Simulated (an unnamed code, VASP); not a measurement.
Ir in VASP and in the unnamed code

File INCAR:

```
SYSTEM = Ir
  PREC = Accurate
  ENCUT = 500
  EDIFF = 1E-6
  ISMEAR = -1
  SIGMA = 0.1
  LREAL = .False.
  LASPH = .True.
  NELM = 120
  ALGO = Normal
  ISIF = 2
  LWAVE = .False.
  LCHARG = .False.
  NBANDS = 26
  GGA_COMPAT = .False.
```

The input KPOINTS:

```
Automatic mesh
0
Gamma
  15 15 4
  0 0 0
```

POSCAR

```
Ir
1.0
    2.6969985477      0.0000000000      0.0000000000
   -1.3484992739      2.3356692563      0.0000000000
    0.0000000000      0.0000000000      8.8111811327
Ir
4
Direct
    1.0000000000      1.0000000000      1.0000000000
    1.0000000000      1.0000000000      0.5000000000
    0.3333333333      0.6666666667      0.2500000000
    0.6666666667      0.3333333333      0.7500000000
```

Input for the unnamed code:

```yaml
crystal:
  lattice:
    - [2.6969985477, 0.0, 0.0]
    - [-1.3484992739, 2.3356692563, 0.0]
    - [0.0, 0.0, 8.8111811327]
  atoms:
    - { symbol: Ir, position: [1.0, 1.0, 1.0] }
    - { symbol: Ir, position: [1.0, 1.0, 0.5] }
    - { symbol: Ir, position: [0.3333333333, 0.6666666667, 0.25] }
    - { symbol: Ir, position: [0.6666666667, 0.3333333333, 0.75] }
hamiltonian:
  xc: lda
  pseudopotentials:
    kind: paw
    paw:
      Ir: "pseudopotentials/Ir.paw"
basis:
  ecutwfc: 420
  fft_grid_basis: typed
kpoints:
  mp_grid: { grid: [15, 15, 4], shift: [0, 0, 0] }
magnetization:
  spin_polarized: false
scf:
  occupations: { method: fermi_dirac, width: 0.1 }
  lower_state_search: "off"
output:
  stress: true
```

Alike in both runs: task single point; functional LDA; k mesh 15 × 15 × 4; occupations fermi-dirac, width 0.1 eV; no spin polarisation.

```csv
,VASP,unnamed code
version,VASP 6.6.1,unnamed code
potentials or method,"VASP PAW LDA potentials, release 64 (Ir), cutoff 500 eV","plane waves (420 eV) with PAW, scalar-relativistic"
valence electrons in the cell,36,68
```

```tsv
	VASP	unnamed code	unnamed code less VASP
pressure (GPa)	2.4	-0.1	-2.55
```

LDA's correlation is that of Perdew and Zunger in VASP and of Perdew and Wang (1992) in the unnamed code. VASP's potentials hold 36 valence electrons a cell and the unnamed code's 68, so a difference there can come from the potentials and not from the codes.

Neither program's run includes spin-orbit coupling.
